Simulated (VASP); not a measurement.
# ScCu (P4/mmm) in VASP: notebook

ScCu is run at these levels: LDA; tasks: electric field gradients.

All numbers are computed with VASP 6.6.1; they aren't measurements. Logs are shortened: lines on timing, memory, paths and dates and some standing lists are left out, and cuts for length are marked.

### Step 1. The cell of the first run

It takes space group P4/mmm (No. 123, tetragonal). Conventional cell: a = 3.223 Å, b = 3.223 Å, c = 3.256 Å, α = 90.00°, β = 90.00°, γ = 90.00°. Sc (site symmetry 4/mmm) has 8 Cu at 2.80 Å and 6 Sc at 3.22 to 3.26 Å within 3.7 Å. Cu (site symmetry 4/mmm) has 8 Sc at 2.80 Å and 6 Cu at 3.22 to 3.26 Å within 3.7 Å.

### Step 2. Electric field gradients, LDA (equal xx and yy strain of -1 %)

The input, INCAR:

```
ALGO = Normal ; EDIFF = 1E-8
ENCUT = 520 ; ISIF = 2
ISMEAR = -1 ; LASPH = T
LCHARG = F ; LEFG = T
LREAL = F ; LWAVE = F
NBANDS = 18 ; NELM = 100
PREC = Accurate ; SIGMA = 0.05
```

The input, KPOINTS:

```
k-points
0
Gamma
  11 11 11
```

The input, POSCAR:

```
ScCu
1.0
    3.2234400000      0.0000000000      0.0000000000
    0.0000000000      3.2234400000      0.0000000000
    0.0000000000      0.0000000000      3.2560000000
Sc Cu
1 1
Direct
    0.5000000000      0.5000000000      0.5000000000
    0.0000000000      0.0000000000      0.0000000000
```

Potentials or basis: VASP PAW LDA potentials, release 64 (Sc_sv, Cu).

On the command line:

```bash
> cat potpaw_LDA.64/Sc_sv/POTCAR potpaw_LDA.64/Cu/POTCAR > POTCAR
> mpirun -np 1 vasp_std > vasp.out
```

OUTCAR:

```text
EDIFF = 1E-8
   ENCUT = 520
   ISIF = 2
   ISMEAR = -1
   LASPH = T
   LREAL = F
   NELM = 100
   PREC = Accurate

 ion  position               nearest neighbor table
   1  0.500  0.500  0.500-   2 2.80   2 2.80   2 2.80   2 2.80   2 2.80   2 2.80   2 2.80   2 2.80

   2  0.000  0.000  0.000-   1 2.80   1 2.80   1 2.80   1 2.80   1 2.80   1 2.80   1 2.80   1 2.80

  LATTYP: Found a simple tetragonal cell.
 ALAT       =     3.2234400000
 C/A-ratio  =     1.0101010101

  Lattice vectors:

 A1 = (   3.2234400000,   0.0000000000,   0.0000000000)
 A2 = (   0.0000000000,   3.2234400000,   0.0000000000)
 A3 = (   0.0000000000,   0.0000000000,   3.2560000000)

Analysis of symmetry for initial positions (statically):
=====================================================================
 Subroutine PRICEL returns:
 Original cell was already a primitive cell.

 Routine SETGRP: Setting up the symmetry group for a
 simple tetragonal supercell.

 Subroutine GETGRP returns: Found 16 space group operations
 (whereof 16 operations were pure point group operations)
 out of a pool of 16 trial point group operations.

The static configuration has the point symmetry D_4h.

Analysis of symmetry for dynamics (positions and initial velocities):
=====================================================================
 Subroutine PRICEL returns:
 Original cell was already a primitive cell.

 Routine SETGRP: Setting up the symmetry group for a
 simple tetragonal supercell.

 Subroutine GETGRP returns: Found 16 space group operations
 (whereof 16 operations were pure point group operations)
 out of a pool of 16 trial point group operations.

The dynamic configuration has the point symmetry D_4h.

 Subroutine INISYM returns: Found 16 space group operations
 (whereof 16 operations are pure point group operations),
 and found     1 'primitive' translations

----------------------------------------------------------------------------------------

                                     Primitive cell

  volume of cell :      33.8317

  direct lattice vectors                    reciprocal lattice vectors
     3.223440000  0.000000000  0.000000000     0.310227583  0.000000000  0.000000000
     0.000000000  3.223440000  0.000000000     0.000000000  0.310227583  0.000000000
     0.000000000  0.000000000  3.256000000     0.000000000  0.000000000  0.307125307

  length of vectors
     3.223440000  3.223440000  3.256000000     0.310227583  0.310227583  0.307125307

  position of ions in fractional coordinates (direct lattice)
     0.500000000  0.500000000  0.500000000
     0.000000000  0.000000000  0.000000000

  ion indices of the primitive-cell ions
   primitive index   ion index
                 1           1
                 2           2

----------------------------------------------------------------------------------------

 KPOINTS: k-points

Automatic generation of k-mesh.
 Grid dimensions read from file:
 generate k-points for:   11   11   11

 Generating k-lattice:

  Cartesian coordinates                     Fractional coordinates (reciprocal lattice)
     0.028202508  0.000000000  0.000000000     0.090909091  0.000000000  0.000000000
     0.000000000  0.028202508  0.000000000     0.000000000  0.090909091  0.000000000
     0.000000000  0.000000000  0.027920482     0.000000000  0.000000000  0.090909091

  Length of vectors
     0.028202508  0.028202508  0.027920482

  Shift w.r.t. Gamma in fractional coordinates (k-lattice)
     0.000000000  0.000000000  0.000000000

 Subroutine IBZKPT returns following result:
 ===========================================

 Found    126 irreducible k-points:

 Following reciprocal coordinates:
            Coordinates               Weight
  0.000000  0.000000  0.000000      1.000000
  0.090909  0.000000  0.000000      4.000000
  0.181818  0.000000  0.000000      4.000000
  0.272727  0.000000  0.000000      4.000000
  0.363636  0.000000  0.000000      4.000000
  0.454545  0.000000  0.000000      4.000000
[... 16 lines left out ...]
  0.090909  0.000000  0.090909      8.000000
  0.181818  0.000000  0.090909      8.000000
 [... further k-points ...]
   k-points           NKPTS =    126   k-points in BZ     NKDIM =    126   number of bands    NBANDS=     18
   number of dos      NEDOS =    301   number of ions     NIONS =      2
   total plane-waves  NPLWV =  13824
   dimension x,y,z NGX =    24 NGY =   24 NGZ =   24
   dimension x,y,z NGXF=    48 NGYF=   48 NGZF=   48
   ions per type =               1   1
   NGX,Y,Z   is equivalent  to a cutoff of  12.38, 12.38, 12.25 a.u.
   NGXF,Y,Z  is equivalent  to a cutoff of  24.76, 24.76, 24.51 a.u.
 SYSTEM =  unknown system
   PREC   = accura    normal or accurate (medium, high low for compatibility)
   ISTART =      0    job   : 0-new  1-cont  2-samecut
   ICHARG =      2    charge: 1-file 2-atom 10-const
   ISPIN  =      1    spin polarized calculation?
   LNONCOLLINEAR =      F non collinear calculations
   LSORBIT =      F    spin-orbit coupling
   LASPH  =      T    aspherical Exc in radial PAW
   ENCUT  =  520.0 eV  38.22 Ry    6.18 a.u.   5.99  5.99  6.05*2*pi/ulx,y,z
   NELM   =    100;   NELMIN=  2; NELMDL= -5     # of ELM steps
   EDIFF  = 0.1E-07   stopping-criterion for ELM
   LREAL  =      F    real-space projection
   EDIFFG = 0.1E-06   stopping-criterion for IOM
   NSW    =      0    number of steps for IOM
   IBRION =     -1    ionic relax: 0-MD 1-quasi-New 2-CG
   NFREE  =      0    steps in history (QN), initial steepest desc. (CG)
   ISIF   =      2    stress and relaxation
   ISYM   =      2    0-nonsym 1-usesym 2-fastsym
   POTIM  = 0.5000    time-step for ionic-motion
   TEBEG  =    0.0;   TEEND  =   0.0 temperature during run
   PSTRESS=    0.0 pullay stress
   NELECT =      22.0000    total number of electrons
   NUPDOWN=      -1.0000    fix difference up-down
   EMIN   =  10.00;   EMAX   =-10.00  energy-range for DOS
   EFERMI =   0.00;   METHOD = LEGACY
   ISMEAR =    -1;   SIGMA  =   0.05  broadening in eV -4-tet -1-fermi 0-gaus
   EFERMI_NEDOS =   21; number of points for ismear=-14 and -15
   IALGO  =     38    algorithm
   IMIX   =      4    mixing-type and parameters
     AMIX     =   0.40;   BMIX     =  1.00
     AMIX_MAG =   1.60;   BMIX_MAG =  1.00
  volume/ion in A,a.u.               =      16.92       114.15
  Fermi-wavevector in a.u.,A,eV,Ry     =   1.418321  2.680238 27.369948  2.011634
  Thomas-Fermi vector in A             =   2.539459
   LORBIT       =      0    0 simple, 1 ext, 2 COOP (PROOUT), +10 PAW based schemes
   GGA     = CA    functional components
   LHFCALC =     F    Hartree Fock is set to
   AEXX    =    0.0000 exact exchange contribution
   IVDW    =     0    specifies the selected vdW correction
   LEPSILON=     F    determine dielectric tensor
   LRPA    =     F    only Hartree local field effects (RPA)
 non-spin polarized calculation
  energy-cutoff  :      520.00
  volume of cell :       33.83
 maximum number of plane-waves:       925
 NGX is ok and might be reduce to    24

 number of electron      21.9999996 magnetization

 Free energy of the ion-electron system (eV)
  ---------------------------------------------------
  ext. energy  EPLUGINS =         0.00000000
  ---------------------------------------------------
  free energy    TOTEN  =       -11.93243373 eV

  energy without entropy =      -11.91805189  energy(sigma->0) =      -11.92524281

 E-fermi :   5.4384     XC(G=0): -11.5284

 val. band max:        5.4359386881   @ k =   0.2727   0.0909   0.0909
 cond. band min:       5.4519127206   @ k =   0.4545   0.0909   0.4545
 fundamental gap:      0.0159740325
 Fermi energy:         5.4383665575

 k-point     1 :       0.0000    0.0000    0.0000
  band No.  band energies     occupation
      1     -43.6055      2.00000
      2     -22.4634      2.00000
      3     -22.4569      2.00000
      4     -22.4569      2.00000
      5      -1.6819      2.00000
      6       1.4927      2.00000
[... 10 lines left out ...]
     17      12.4153      0.00000
     18      12.4153      0.00000
[... 463 lines left out ...]
 k-point    24 :       0.1818    0.0000    0.0909
  band No.  band energies     occupation
      1     -43.5961      2.00000
      2     -22.5340      2.00000
      3     -22.4760      2.00000
      4     -22.4488      2.00000
      5      -1.0121      2.00000
      6       1.6348      2.00000
[... 10 lines left out ...]
     17      12.7461      0.00000
     18      13.8914      0.00000

 [... further k-points ...]

------------------------ aborting loop because EDIFF is reached ----------------------------------------

  FORCE on cell =-STRESS in cart. coord.  units (eV):
  Direction    XX          YY          ZZ          XY          YZ          ZX
  --------------------------------------------------------------------------------------
  -------------------------------------------------------------------------------------
  Total       -1.1471735     -1.1471735     -1.2266550      0.0000000      0.0000000      0.0000000
  in kB      -54.3270487    -54.3270487    -58.0910772      0.0000000      0.0000000      0.0000000
  external PRESSURE =     -55.5817249 kB  Pullay stress =       0.0000000 kB

 VOLUME and BASIS-vectors are now :
 -----------------------------------------------------------------------------
  energy-cutoff  :      520.00
  volume of cell :       33.83
      direct lattice vectors                 reciprocal lattice vectors
     3.223440000  0.000000000  0.000000000     0.310227583  0.000000000  0.000000000
     0.000000000  3.223440000  0.000000000     0.000000000  0.310227583  0.000000000
     0.000000000  0.000000000  3.256000000     0.000000000  0.000000000  0.307125307

 POSITION                                       TOTAL-FORCE (eV/Angst)
 -----------------------------------------------------------------------------------
      1.61172      1.61172      1.62800         0.000000      0.000000      0.000000
      0.00000      0.00000      0.00000         0.000000      0.000000      0.000000
 -----------------------------------------------------------------------------------
    total drift:                                0.000000      0.000000     -0.000000

  FREE ENERGIE OF THE ION-ELECTRON SYSTEM (eV)
  ---------------------------------------------------
  free  energy   TOTEN  =       -11.9324337315 eV

  energy  without entropy=      -11.9180518914  energy(sigma->0) =      -11.92524281

 Electric field gradients (V/A^2)
---------------------------------------------------------------------
 ion       V_xx      V_yy      V_zz      V_xy      V_xz      V_yz
---------------------------------------------------------------------
   1       0.790     0.790    -1.581     0.000     0.000     0.000
   2       0.306     0.306    -0.613    -0.000    -0.000    -0.000
---------------------------------------------------------------------

 Electric field gradients after diagonalization (V/A^2)
 (convention: |V_zz| > |V_xx| > |V_yy|)
----------------------------------------------------------------------
 ion       V_xx      V_yy      V_zz     asymmetry (V_yy - V_xx)/ V_zz
----------------------------------------------------------------------
   1       0.790     0.790    -1.581       0.000
   2       0.306     0.306    -0.613       0.000
----------------------------------------------------------------------

           NMR quadrupolar parameters

 Cq : quadrupolar parameter    Cq=e*Q*V_zz/h
 eta: asymmetry parameters     (V_yy - V_xx)/ V_zz
 Q  : nuclear electric quadrupole moment in mb (millibarn)
----------------------------------------------------------------------
 ion       Cq(MHz)       eta       Q (mb)
----------------------------------------------------------------------
   1      -0.004       0.000       1.000
   2      -0.001       0.000       1.000
----------------------------------------------------------------------
```

Wall time 99 s (1 thread of Oxide Virtual Turin-like, shared host); peak memory 0.15 GiB.

Results:

```
Free energy                             : -11.9324 eV
Pressure                                : -5.6 GPa
Band gap on the k mesh                  : zero (bands 11 and 12 overlap by 1.86 eV)
Largest electric field gradient by atom : Sc -1.6; Cu -0.6 V/Å²
```

Stress tensor (GPa, compression positive):
```
-5.43  0.00  0.00
 0.00 -5.43  0.00
 0.00  0.00 -5.81
```

Electric field gradients, principal values (V/Å²):
| atom | least | middle | greatest (by size) |
| --- | --- | --- | --- |
| 1 Sc | 0.790 | 0.790 | -1.581 |
| 2 Cu | 0.306 | 0.306 | -0.613 |

Caveat: the cell differs from its parent crystal (equal xx and yy strain of -1 %); the cell stands under tension; without QUAD_EFG the Cq values of the log hold for a quadrupole moment of 1 mb, not for the nuclei.

(Part 1 of 2 ends here.)
